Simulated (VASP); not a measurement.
# CuI (P1) in VASP: single point with PBE

Aim: the single point of CuI with PBE.

Everything below comes from runs of VASP 6.6.1. Logs are shortened: lines on timing, memory, paths and dates and some standing lists are left out, and cuts for length are marked.

### 1 The cell of the first run

The typed cell holds 4 atoms: a = 7.297 Å, b = 7.297 Å, c = 7.297 Å, α = 35.21°, β = 35.21°, γ = 35.21°.

### 2 Single point, PBE (atoms moved at random)

The input, INCAR:

```
SYSTEM = CuI
ALGO = Normal
EDIFF = 1E-6
ENCUT = 520
GGA = PE
ISIF = 2
ISMEAR = -1
LASPH = .True.
LCHARG = .False.
LREAL = .False.
LWAVE = .False.
NBANDS = 26
NELM = 80
PREC = Accurate
SIGMA = 0.05
```

The input, KPOINTS:

```
k-points
0
Gamma
  7 7 7
  0 0 0
```

The input, POSCAR:

```
CuI
1.0
    2.2074159194      1.2744521753      6.8377690325
   -2.2074159194      1.2744521753      6.8377690325
    0.0000000000     -2.5489043505      6.8377690325
I Cu
2 2
Direct
    0.5005020000      0.5095090000      0.4925390000
   -0.0132280000     -0.0011330000      0.0096550000
    0.8749650000      0.8697280000      0.8845480000
    0.1271270000      0.1238390000      0.1162370000
```

Potentials or basis: VASP PAW PBE potentials, release 64 (I, Cu).

Started as:

```console
$ cat potpaw_PBE.64/I/POTCAR potpaw_PBE.64/Cu/POTCAR > POTCAR
$ mpirun -np 1 vasp_std > vasp.out
```

OUTCAR:

```text
SYSTEM = CuI
   EDIFF = 1E-6
   ENCUT = 520
   GGA = PE
   ISIF = 2
   ISMEAR = -1
   LASPH = .True.
   LREAL = .False.
   NELM = 80
   PREC = Accurate

 ion  position               nearest neighbor table
   1  0.501  0.510  0.493-   3 2.63   4 2.69   3 2.70   4 2.72   4 2.73   3 2.75
   2  0.987  0.999  0.010-   3 2.50   4 2.54
   3  0.875  0.870  0.885-   2 2.50   1 2.63   1 2.70   1 2.75
   4  0.127  0.124  0.116-   2 2.54   1 2.69   1 2.72   1 2.73

  LATTYP: Found a trigonal (rhomboedric) cell.
 ALAT       =     7.2973967091
 COS(alpha) =     0.8169952243

  Lattice vectors:

 A1 = (   2.2074159194,   1.2744521753,   6.8377690325)
 A2 = (  -2.2074159194,   1.2744521753,   6.8377690325)
 A3 = (   0.0000000000,  -2.5489043505,   6.8377690325)

Analysis of symmetry for initial positions (statically):
=====================================================================
 Subroutine PRICEL returns:
 Original cell was already a primitive cell.

 Routine SETGRP: Setting up the symmetry group for a
 trigonal (rhombohedral) supercell.

 Subroutine GETGRP returns: Found  1 space group operations
 (whereof  1 operations were pure point group operations)
 out of a pool of 12 trial point group operations.

The static configuration has the point symmetry C_1 .

Analysis of symmetry for dynamics (positions and initial velocities):
=====================================================================
 Subroutine PRICEL returns:
 Original cell was already a primitive cell.

 Routine SETGRP: Setting up the symmetry group for a
 trigonal (rhombohedral) supercell.

 Subroutine GETGRP returns: Found  1 space group operations
 (whereof  1 operations were pure point group operations)
 out of a pool of 12 trial point group operations.

The dynamic configuration has the point symmetry C_1 .

 Subroutine INISYM returns: Found  1 space group operations
 (whereof  1 operations are pure point group operations),
 and found     1 'primitive' translations

----------------------------------------------------------------------------------------

                                     Primitive cell

  volume of cell :     115.4180

  direct lattice vectors                    reciprocal lattice vectors
     2.207415919  1.274452175  6.837769032     0.226509194  0.130775144  0.048748844
    -2.207415919  1.274452175  6.837769032    -0.226509194  0.130775144  0.048748844
     0.000000000 -2.548904350  6.837769032     0.000000000 -0.261550288  0.048748844

  length of vectors
     7.297396709  7.297396709  7.297396709     0.266054511  0.266054511  0.266054511

[... 87 lines left out ...]
   NSW    =      0    number of steps for IOM
   IBRION =     -1    ionic relax: 0-MD 1-quasi-New 2-CG
   NFREE  =      0    steps in history (QN), initial steepest desc. (CG)
   ISIF   =      2    stress and relaxation
   ISYM   =      2    0-nonsym 1-usesym 2-fastsym
   POTIM  = 0.5000    time-step for ionic-motion
   TEBEG  =    0.0;   TEEND  =   0.0 temperature during run
   PSTRESS=    0.0 pullay stress
   NELECT =      36.0000    total number of electrons
   NUPDOWN=      -1.0000    fix difference up-down
   EMIN   =  10.00;   EMAX   =-10.00  energy-range for DOS
   EFERMI =   0.00;   METHOD = LEGACY
   ISMEAR =    -1;   SIGMA  =   0.05  broadening in eV -4-tet -1-fermi 0-gaus
   EFERMI_NEDOS =   21; number of points for ismear=-14 and -15
   IALGO  =     38    algorithm
   IMIX   =      4    mixing-type and parameters
     AMIX     =   0.40;   BMIX     =  1.00
     AMIX_MAG =   1.60;   BMIX_MAG =  1.00
  volume/ion in A,a.u.               =      28.85       194.72
  Fermi-wavevector in a.u.,A,eV,Ry     =   1.110243  2.098054 16.771065  1.232639
  Thomas-Fermi vector in A             =   2.246792
   LORBIT       =      0    0 simple, 1 ext, 2 COOP (PROOUT), +10 PAW based schemes
   GGA     = PE    functional components
   LHFCALC =     F    Hartree Fock is set to
   AEXX    =    0.0000 exact exchange contribution
   IVDW    =     0    specifies the selected vdW correction
   LEPSILON=     F    determine dielectric tensor
   LRPA    =     F    only Hartree local field effects (RPA)
 non-spin polarized calculation
  energy-cutoff  :      520.00
  volume of cell :      115.42
 maximum number of plane-waves:      3122
 NGX is ok and might be reduce to    54
   NGX = 27   NGY = 27   NGZ = 27

 number of electron      35.9999997 magnetization

 Free energy of the ion-electron system (eV)
  ---------------------------------------------------
  ext. energy  EPLUGINS =         0.00000000
  ---------------------------------------------------
  free energy    TOTEN  =       -10.12362054 eV

  energy without entropy =      -10.12134063  energy(sigma->0) =      -10.12248059

 E-fermi :   3.7578     XC(G=0):  -8.7612

 val. band max:        3.7148875491   @ k =   0.0000   0.0000   0.0000
 cond. band min:       3.7853592499   @ k =   0.1429   0.1429   0.1429
 fundamental gap:      0.0704717009
 Fermi energy:         3.7578381876

 k-point     1 :       0.0000    0.0000    0.0000
  band No.  band energies     occupation
      1     -10.7170      2.00000
      2      -8.2872      2.00000
      3      -1.5099      2.00000
      4      -1.1096      2.00000
      5      -1.0299      2.00000
      6      -0.0039      2.00000
[... 685 lines left out ...]
     25      10.7609      0.00000
     26      11.5554      0.00000

 [... further k-points ...]

------------------------ aborting loop because EDIFF is reached ----------------------------------------

  FORCE on cell =-STRESS in cart. coord.  units (eV):
  Direction    XX          YY          ZZ          XY          YZ          ZX
  --------------------------------------------------------------------------------------
  -------------------------------------------------------------------------------------
  Total        0.4052981      0.7720222      0.4751795      0.0136314      0.0859354     -0.0063117
  in kB        5.6261558     10.7168451      6.5962169      0.1892250      1.1929144     -0.0876157
  external PRESSURE =       7.6464059 kB  Pullay stress =       0.0000000 kB

 VOLUME and BASIS-vectors are now :
 -----------------------------------------------------------------------------
  energy-cutoff  :      520.00
  volume of cell :      115.42
      direct lattice vectors                 reciprocal lattice vectors
     2.207415919  1.274452175  6.837769032     0.226509194  0.130775144  0.048748844
    -2.207415919  1.274452175  6.837769032    -0.226509194  0.130775144  0.048748844
     0.000000000 -2.548904350  6.837769032     0.000000000 -0.261550288  0.048748844

 POSITION                                       TOTAL-FORCE (eV/Angst)
 -----------------------------------------------------------------------------------
     -0.01988      0.03178     10.27409         0.035353     -0.104660     -0.108180
     -0.02670      2.50599     13.64336        -0.026554     -0.004313      0.249915
      0.01156     -0.03110     17.97814        -0.002158      0.094474     -0.064860
      0.00726      0.02357      2.51085        -0.006641      0.014499     -0.076875
 -----------------------------------------------------------------------------------
    total drift:                               -0.000072     -0.000009     -0.001564

  FREE ENERGIE OF THE ION-ELECTRON SYSTEM (eV)
  ---------------------------------------------------
  free  energy   TOTEN  =       -10.1236205431 eV

  energy  without entropy=      -10.1213406327  energy(sigma->0) =      -10.12248059
```

It took 15 min on 1 thread of AMD EPYC 9R45 (Zen 5), shared host; peak memory 0.68 GiB.

What came out:

```
Free energy            : -10.1236 eV
Pressure               : 0.8 GPa
Largest force          : 0.251 eV/Å
Band gap on the k mesh : 0.03 eV
```

Forces in eV/Å, atoms in the order of the input:
```
I    0.035 -0.105 -0.108
I   -0.027 -0.004  0.250
Cu  -0.002  0.094 -0.065
Cu  -0.007  0.014 -0.077
```

Stress tensor (GPa, compression positive):
```
 0.56  0.02 -0.01
 0.02  1.07  0.12
-0.01  0.12  0.66
```

Levels at points of the mesh, in eV from the valence-band top:
```tsv
k point	band 15	band 16	band 17	band 18	band 19	band 20	band 21	band 22
(0.00, 0.00, 0.00)	-0.82	-0.39	-0.16	0.00	0.03	3.20	3.27	4.38
```

Caveat: the cell differs from its parent crystal (atoms moved at random); the smearing spreads over this small gap; semilocal functionals underestimate gaps, and a narrow one can read as zero; spin-orbit coupling is left out, which moves the levels of the heavy elements.

The gap in the log of VASP goes by the Fermi energy; the results here count the filled bands.